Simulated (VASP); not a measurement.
**VAuO3: single point with LDA**

The system is VAuO3.

```xyz
5
Lattice="3.7243 0.0000 0.0000 0.0000 3.7243 0.0000 0.0000 0.0000 3.7243" Properties=species:S:1:pos:R:3 pbc="T T T"
Au    0.0000    0.0000    0.0000
V     1.8621    1.8621    1.8621
O     1.8621    1.8621    0.0000
O     1.8621    0.0000    1.8621
O     0.0000    1.8621    1.8621
```

```yaml
Program: VASP 6.6.1
Task: single point
Functional: LDA
Potentials_or_basis: VASP PAW LDA potentials, release 64 (Au, V_sv, O)
Cutoff: 600 eV
k_mesh: 6 × 6 × 6
Occupations: gaussian, width 0.05 eV
Spin: no spin polarisation
Dipole_correction: no
Further_INCAR_settings: ALGO = Normal; EDIFF = 1e-06; NBANDS = 29
```

```json
{
  "Pressure": "0.7 GPa",
  "Band gap on the k mesh": "zero (bands 21 and 22 overlap by 0.30 eV)"
}
```

Levels at points of the mesh, in eV from the Fermi level:
```tsv
k point	band 17	band 18	band 19	band 20	band 21	band 22	band 23	band 24	band 25	band 26
(0.00, 0.00, 0.00)	-2.22	-2.22	-1.63	-1.63	-1.63	0.05	0.05	0.05	0.14	2.19
(0.50, 0.00, 0.00)	-1.92	-1.71	-0.30	-0.08	0.10	0.10	1.85	1.85	2.17	4.09
(0.50, 0.50, 0.00)	-1.65	-1.57	-0.51	-0.51	-0.08	1.94	2.00	2.00	3.42	4.46
(0.50, 0.50, 0.50)	-1.51	-1.51	-0.91	-0.91	-0.91	1.26	2.26	2.26	2.26	6.84
```

It took 55 s on 1 thread of Intel Xeon 8481C, with other jobs on the host, peak memory 0.17 GiB.

Caveat: spin-orbit coupling is left out, which moves the levels of the heavy elements; the run has no spin polarisation; semilocal functionals often make such compounds metallic where correlation or magnetic order opens a gap, which also shifts bond lengths. With open d or f shells a metallic result of LDA can be an artefact of self-interaction; +U or a hybrid may open a gap.
